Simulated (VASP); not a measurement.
A run of VASP 6.6.1 is set up as follows.

File POSCAR:

```
C
1.0
    2.4562275060      0.0000000000      0.0000000000
   -1.2281137530      2.1271554177      0.0000000000
    0.0000000000      0.0000000000     24.1339601687
C
4
Direct
    0.6666666667      0.3333333333      0.5704754400
    0.3333333333      0.6666666667      0.4295245600
    0.0000000000      0.0000000000      0.4295312300
    0.0000000000      0.0000000000      0.5704687700
```

The input INCAR.step1:

```
PREC = Accurate ; ENCUT = 520
EDIFF = 1E-5 ; ISMEAR = -1
SIGMA = 0.05 ; LREAL = False
LASPH = True ; NELM = 80
ALGO = Normal ; ISIF = 2
LWAVE = True ; LCHARG = False
GGA = PE ; NBANDS = 16
```

File INCAR.step2:

```
PREC = Accurate ; ENCUT = 520
EDIFF = 1E-6 ; ISMEAR = -1
SIGMA = 0.05 ; LREAL = False
LASPH = True ; NELM = 80
ALGO = Normal ; ISIF = 2
LWAVE = False ; LCHARG = False
GGA = PE ; LHFCALC = True
AEXX = 0.25 ; HFSCREEN = 0.4
PRECFOCK = Normal ; ISTART = 1
NBANDS = 16
```

The input KPOINTS:

```
regular mesh
0
Gamma
  6 6 1
```

Potentials or basis: VASP PAW PBE potentials, release 64 (C).

Command:

```console
$ cat potpaw_PBE.64/C/POTCAR > POTCAR
$ cp INCAR.step1 INCAR
$ mpirun -np 1 vasp_std > vasp.out
$ cp INCAR.step2 INCAR
$ mpirun -np 1 vasp_std > vasp.out
```

Task: Predict the band gap on the k mesh.

Result: Zero (filled and empty bands touch).

Task: What does it give for the largest force?

Result: 0.056 eV/Å.

Forces in eV/Å, atoms in the order of the input:
```
C    0.000  0.000  0.056
C    0.000  0.000 -0.056
C    0.000  0.000  0.016
C    0.000  0.000 -0.016
```

Caveat: the k points lie up to 0.49 Å⁻¹ apart; there is no dipole correction, which matters where the two faces differ; the PAW data sets were made with another functional, which shifts forces and pressure a little.

Cost: the VASP run behind this (4 atoms in its input) took 12 min on one MPI rank of Intel Xeon Platinum 8375C (Ice Lake). The host was shared, so the time is rough.
